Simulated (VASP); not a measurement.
# PdPt (Cm) in VASP: electric field gradients with LDA

Aim: the electric field gradients of PdPt with LDA.

All numbers are computed with VASP 6.6.1; they aren't measurements. Logs are shortened: lines on timing, memory, paths and dates and some standing lists are left out, and cuts for length are marked.

## Step 1: The cell of the first run

The structure is monoclinic, space group Cm (No. 8). Conventional cell: a = 4.792 Å, b = 2.767 Å, c = 4.832 Å, α = 90.00°, β = 109.30°, γ = 90.00°. Within 2.1 Å of Pd (site symmetry m) lie 1 Pt at 1.61 Å. Within 2.1 Å of Pt (site symmetry m) lie 1 Pd at 1.61 Å.

## Step 2: Electric field gradients, LDA (shortest bond scaled by 0.58)

Contents of INCAR:

```
SYSTEM = PdPt
ALGO = Normal ; EDIFF = 1E-8
ENCUT = 520 ; GGA = CA
ISIF = 2 ; ISMEAR = -1
LASPH = .TRUE. ; LCHARG = .FALSE.
LEFG = .TRUE. ; LREAL = .FALSE.
LWAVE = .FALSE. ; NBANDS = 17
NELM = 60 ; PREC = Accurate
SIGMA = 0.05
```

Contents of KPOINTS:

```
k-points
0
G
  13 13 13
  0 0 0
```

Contents of POSCAR:

```
PdPt
1.0
    1.3834012978      0.7987071117      4.5603668681
   -1.3834012978      0.7987071117      4.5603668681
    0.0000000000     -1.5974142234      4.5603668681
Pd Pt
1 1
Direct
   -0.1050000000     -0.1050000000      0.1050000000
    0.6050000000      0.6050000000      0.3950000000
```

Potentials or basis: VASP PAW LDA potentials, release 64 (Pd, Pt).

Launch:

```sh
$ cat potpaw_LDA.64/Pd/POTCAR potpaw_LDA.64/Pt/POTCAR > POTCAR
$ mpirun -np 1 vasp_std > vasp.out
```

OUTCAR:

```text
SYSTEM = PdPt
   EDIFF = 1E-8
   ENCUT = 520
   GGA = CA
   ISIF = 2
   ISMEAR = -1
   LASPH = .TRUE.
   LREAL = .FALSE.
   NELM = 60
   PREC = Accurate

 ion  position               nearest neighbor table
   1  0.895  0.895  0.105-   2 1.61   2 2.41   2 2.41   2 3.20   2 3.20
   2  0.605  0.605  0.395-   1 1.61   1 2.41   1 2.41   1 3.20   1 3.20

 -----------------------------------------------------------------------------
|                                                                             |
|           W    W    AA    RRRRR   N    N  II  N    N   GGGG   !!!           |
|           W    W   A  A   R    R  NN   N  II  NN   N  G    G  !!!           |
|           W    W  A    A  R    R  N N  N  II  N N  N  G       !!!           |
|           W WW W  AAAAAA  RRRRR   N  N N  II  N  N N  G  GGG   !            |
|           WW  WW  A    A  R   R   N   NN  II  N   NN  G    G                |
|           W    W  A    A  R    R  N    N  II  N    N   GGGG   !!!           |
|                                                                             |
|     The distance between some ions is very small. Please check the          |
|     nearest-neighbor list in the OUTCAR file.                               |
|     I HOPE YOU KNOW WHAT YOU ARE DOING!                                     |
|                                                                             |
 -----------------------------------------------------------------------------

  LATTYP: Found a trigonal (rhomboedric) cell.
 ALAT       =     4.8320469961
 COS(alpha) =     0.8360678804

  Lattice vectors:

 A1 = (   1.3834012978,   0.7987071117,   4.5603668681)
 A2 = (  -1.3834012978,   0.7987071117,   4.5603668681)
 A3 = (   0.0000000000,  -1.5974142234,   4.5603668681)

Analysis of symmetry for initial positions (statically):
=====================================================================
 Subroutine PRICEL returns:
 Original cell was already a primitive cell.

 Routine SETGRP: Setting up the symmetry group for a
 trigonal (rhombohedral) supercell.

 Subroutine GETGRP returns: Found  2 space group operations
 (whereof  2 operations were pure point group operations)
 out of a pool of 12 trial point group operations.

The static configuration has the point symmetry C_1h.

Analysis of symmetry for dynamics (positions and initial velocities):
=====================================================================
 Subroutine PRICEL returns:
 Original cell was already a primitive cell.

 Routine SETGRP: Setting up the symmetry group for a
 trigonal (rhombohedral) supercell.

 Subroutine GETGRP returns: Found  2 space group operations
 (whereof  2 operations were pure point group operations)
 out of a pool of 12 trial point group operations.

The dynamic configuration has the point symmetry C_1h.

 Subroutine INISYM returns: Found  2 space group operations
 (whereof  2 operations are pure point group operations),
 and found     1 'primitive' translations

----------------------------------------------------------------------------------------

                                     Primitive cell

  volume of cell :      30.2334

  direct lattice vectors                    reciprocal lattice vectors
     1.383401298  0.798707112  4.560366868     0.361428026  0.208670568  0.073093535
    -1.383401298  0.798707112  4.560366868    -0.361428026  0.208670568  0.073093535
     0.000000000 -1.597414223  4.560366868     0.000000000 -0.417341136  0.073093535

  length of vectors
     4.832046996  4.832046996  4.832046996     0.423693626  0.423693626  0.423693626

  position of ions in fractional coordinates (direct lattice)
     0.895000000  0.895000000  0.105000000
     0.605000000  0.605000000  0.395000000

  ion indices of the primitive-cell ions
   primitive index   ion index
                 1           1
                 2           2

[... 31 lines left out ...]
  0.153846 -0.000000 -0.000000      4.000000
 -0.000000 -0.000000  0.153846      2.000000
  0.230769  0.000000 -0.000000      4.000000
[... 16 lines left out ...]
 -0.307692  0.000000 -0.076923      4.000000
  0.076923 -0.000000  0.307692      4.000000
 [... further k-points ...]
   k-points           NKPTS =    595   k-points in BZ     NKDIM =    595   number of bands    NBANDS=     17
   number of dos      NEDOS =    301   number of ions     NIONS =      2
   total plane-waves  NPLWV =  46656
   dimension x,y,z NGX =    36 NGY =   36 NGZ =   36
   dimension x,y,z NGXF=    72 NGYF=   72 NGZF=   72
   ions per type =               1   1
   NGX,Y,Z   is equivalent  to a cutoff of  12.39, 12.39, 12.39 a.u.
   NGXF,Y,Z  is equivalent  to a cutoff of  24.77, 24.77, 24.77 a.u.
 SYSTEM =  PdPt
   PREC   = accura    normal or accurate (medium, high low for compatibility)
   ISTART =      0    job   : 0-new  1-cont  2-samecut
   ICHARG =      2    charge: 1-file 2-atom 10-const
   ISPIN  =      1    spin polarized calculation?
   LNONCOLLINEAR =      F non collinear calculations
   LSORBIT =      F    spin-orbit coupling
   LASPH  =      T    aspherical Exc in radial PAW
   ENCUT  =  520.0 eV  38.22 Ry    6.18 a.u.   8.98  8.98  8.98*2*pi/ulx,y,z
   NELM   =     60;   NELMIN=  2; NELMDL= -5     # of ELM steps
   EDIFF  = 0.1E-07   stopping-criterion for ELM
   LREAL  =      F    real-space projection
   EDIFFG = 0.1E-06   stopping-criterion for IOM
   NSW    =      0    number of steps for IOM
   IBRION =     -1    ionic relax: 0-MD 1-quasi-New 2-CG
   NFREE  =      0    steps in history (QN), initial steepest desc. (CG)
   ISIF   =      2    stress and relaxation
   ISYM   =      2    0-nonsym 1-usesym 2-fastsym
   POTIM  = 0.5000    time-step for ionic-motion
   TEBEG  =    0.0;   TEEND  =   0.0 temperature during run
   PSTRESS=    0.0 pullay stress
   NELECT =      20.0000    total number of electrons
   NUPDOWN=      -1.0000    fix difference up-down
   EMIN   =  10.00;   EMAX   =-10.00  energy-range for DOS
   EFERMI =   0.00;   METHOD = LEGACY
   ISMEAR =    -1;   SIGMA  =   0.05  broadening in eV -4-tet -1-fermi 0-gaus
   EFERMI_NEDOS =   21; number of points for ismear=-14 and -15
   IALGO  =     38    algorithm
   IMIX   =      4    mixing-type and parameters
     AMIX     =   0.40;   BMIX     =  1.00
     AMIX_MAG =   1.60;   BMIX_MAG =  1.00
  volume/ion in A,a.u.               =      15.12       102.01
  Fermi-wavevector in a.u.,A,eV,Ry     =   1.426448  2.695596 27.684503  2.034754
  Thomas-Fermi vector in A             =   2.546724
   LORBIT       =      0    0 simple, 1 ext, 2 COOP (PROOUT), +10 PAW based schemes
   GGA     = CA    functional components
   LHFCALC =     F    Hartree Fock is set to
   AEXX    =    0.0000 exact exchange contribution
   IVDW    =     0    specifies the selected vdW correction
   LEPSILON=     F    determine dielectric tensor
   LRPA    =     F    only Hartree local field effects (RPA)
 non-spin polarized calculation
  energy-cutoff  :      520.00
  volume of cell :       30.23
 maximum number of plane-waves:       827
   NGX = 17   NGY = 17   NGZ = 17

 number of electron      20.0000002 magnetization

 Free energy of the ion-electron system (eV)
  ---------------------------------------------------
  ext. energy  EPLUGINS =         0.00000000
  ---------------------------------------------------
  free energy    TOTEN  =         1.46164912 eV

  energy without entropy =        1.47915660  energy(sigma->0) =        1.47040286

 E-fermi :  11.3958     XC(G=0): -12.9994

 val. band max:       11.3906773460   @ k =  -0.1538   0.1538   0.1538
 cond. band min:      11.3992560318   @ k =  -0.4615   0.0769  -0.3846
 fundamental gap:      0.0085786858
 Fermi energy:        11.3958344792

 k-point     1 :       0.0000    0.0000    0.0000
  band No.  band energies     occupation
      1      -0.8362      2.00000
      2      -0.4686      2.00000
      3       1.1578      2.00000
      4       2.9666      2.00000
      5       3.6124      2.00000
      6       5.9085      2.00000
[... 457 lines left out ...]
      4       2.9116      2.00000
      5       4.6172      2.00000
      6       5.6017      2.00000
[... 9 lines left out ...]
     16      26.7443      0.00000
     17      27.5669      0.00000

 [... further k-points ...]
[... 5 lines left out ...]
  --------------------------------------------------------------------------------------
  -------------------------------------------------------------------------------------
  Total        9.1583953     32.7673036     47.6522407      0.0000000     25.7283695      0.0000000
  in kB      485.3367803   1736.4589641   2525.2660906      0.0000000   1363.4401682      0.0000000
  external PRESSURE =    1582.3539450 kB  Pullay stress =       0.0000000 kB

 VOLUME and BASIS-vectors are now :
 -----------------------------------------------------------------------------
  energy-cutoff  :      520.00
  volume of cell :       30.23
      direct lattice vectors                 reciprocal lattice vectors
     1.383401298  0.798707112  4.560366868     0.361428026  0.208670568  0.073093535
    -1.383401298  0.798707112  4.560366868    -0.361428026  0.208670568  0.073093535
     0.000000000 -1.597414223  4.560366868     0.000000000 -0.417341136  0.073093535

 POSITION                                       TOTAL-FORCE (eV/Angst)
 -----------------------------------------------------------------------------------
      0.00000      1.26196      8.64190         0.000000     19.486342     38.547297
      0.00000      0.33546      7.31939         0.000000    -19.486342    -38.547297
 -----------------------------------------------------------------------------------
    total drift:                               -0.000000      0.000028     -0.000082

  FREE ENERGIE OF THE ION-ELECTRON SYSTEM (eV)
  ---------------------------------------------------
  free  energy   TOTEN  =         1.4616491210 eV

  energy  without entropy=        1.4791566047  energy(sigma->0) =        1.47040286

 Electric field gradients (V/A^2)
---------------------------------------------------------------------
 ion       V_xx      V_yy      V_zz      V_xy      V_xz      V_yz
---------------------------------------------------------------------
   1    -130.365   -94.802   225.166    -0.000     0.000   284.443
   2    -264.362  -175.404   439.766     0.000     0.000   529.127
---------------------------------------------------------------------

 Electric field gradients after diagonalization (V/A^2)
 (convention: |V_zz| > |V_xx| > |V_yy|)
----------------------------------------------------------------------
 ion       V_xx      V_yy      V_zz     asymmetry (V_yy - V_xx)/ V_zz
----------------------------------------------------------------------
   1    -261.165  -130.365   391.530       0.334
   2    -479.852  -264.362   744.214       0.290
----------------------------------------------------------------------

           NMR quadrupolar parameters

 Cq : quadrupolar parameter    Cq=e*Q*V_zz/h
 eta: asymmetry parameters     (V_yy - V_xx)/ V_zz
 Q  : nuclear electric quadrupole moment in mb (millibarn)
----------------------------------------------------------------------
 ion       Cq(MHz)       eta       Q (mb)
----------------------------------------------------------------------
   1       0.947       0.334       1.000
   2       1.800       0.290       1.000
----------------------------------------------------------------------
```

It took 19 min on 1 thread of Oxide Virtual Turin-like, shared host; peak memory 0.41 GiB.

What came out:

```yaml
Free_energy: 1.4616 eV
Pressure: 158.2 GPa
Largest_force: 43.193 eV/Å
Band_gap_on_the_k_mesh: zero (bands 10 and 11 overlap by 0.67 eV)
Largest_electric_field_gradient_by_atom: Pd +391.5; Pt +744.2 V/Å²
```

Forces in eV/Å, atoms in the order of the input:
```
Pd    0.000  19.486  38.547
Pt    0.000 -19.486 -38.547
```

Levels at points of the mesh, in eV from the Fermi level:
| k point | band 8 | band 9 | band 10 | band 11 | band 12 | band 13 |
| --- | --- | --- | --- | --- | --- | --- |
| (0.00, 0.00, 0.00) | -1.80 | -1.27 | -0.53 | 0.21 | 2.52 | 3.97 |

Electric field gradients, principal values (V/Å²):
```tsv
atom	least	middle	greatest (by size)
1 Pd	-130.365	-261.165	391.530
2 Pt	-264.362	-479.852	744.214
```

Caveat: the cell differs from its parent crystal (shortest bond scaled by 0.58); atoms lie so close that the PAW spheres overlap strongly, which falsifies energies and pressures; the stress differs along the axes, from 49 to 253 GPa; without QUAD_EFG the Cq values of the log hold for a quadrupole moment of 1 mb, not for the nuclei; spin-orbit coupling is left out, which moves the levels of the heavy elements; forces of over 1 eV/Å act on the atoms, so gaps and moduli don't describe the material at rest.
